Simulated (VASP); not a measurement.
## Mo: electric field gradients with LDA

Mo:

```
CELL_PARAMETERS angstrom
-1.55868 1.55868 1.55868
1.55868 -1.55868 1.55868
1.55868 1.55868 -1.55868
ATOMIC_POSITIONS crystal
Mo 0.00000 0.00000 0.00000
```

| Quantity | Value |
| --- | --- |
| Program | VASP 6.6.1 |
| Task | electric field gradients |
| Functional | LDA |
| Potentials or basis | VASP PAW LDA potentials, release 64 (Mo_sv) |
| Cutoff | 400 eV |
| k mesh | 16 × 16 × 16 |
| Occupations | fermi-dirac, width 0.03 eV |
| Spin | no spin polarisation |
| Dipole correction | no |
| Further INCAR settings | ALGO = Normal; EDIFF = 1e-08; NBANDS = 13 |

```json
{"Pressure": "-1.3 GPa", "Band gap on the k mesh": "zero (bands 7 and 8 overlap by 5.63 eV)", "Largest electric field gradient by atom": "under 0.05 V/Å² on every atom"}
```

Levels at points of the mesh, in eV from the Fermi level:
```
           k point  band 4  band 5  band 6  band 7  band 8  band 9  band 10  band 11
(0.00, 0.00, 0.00)  -34.32   -7.35   -1.45   -1.45   -1.45    1.67     1.67    14.85
(0.50, 0.00, 0.00)  -34.33   -5.55   -3.58    1.72    1.78    2.37     4.99    12.01
(0.50, 0.50, 0.50)  -35.39   -5.73   -5.73    4.18    4.18    4.18     9.28     9.28
```

Run time: 6.6 s on 1 thread of Intel(R) Xeon(R) 6975P-C (Granite Rapids), with other jobs on the host, peak memory 0.12 GiB.
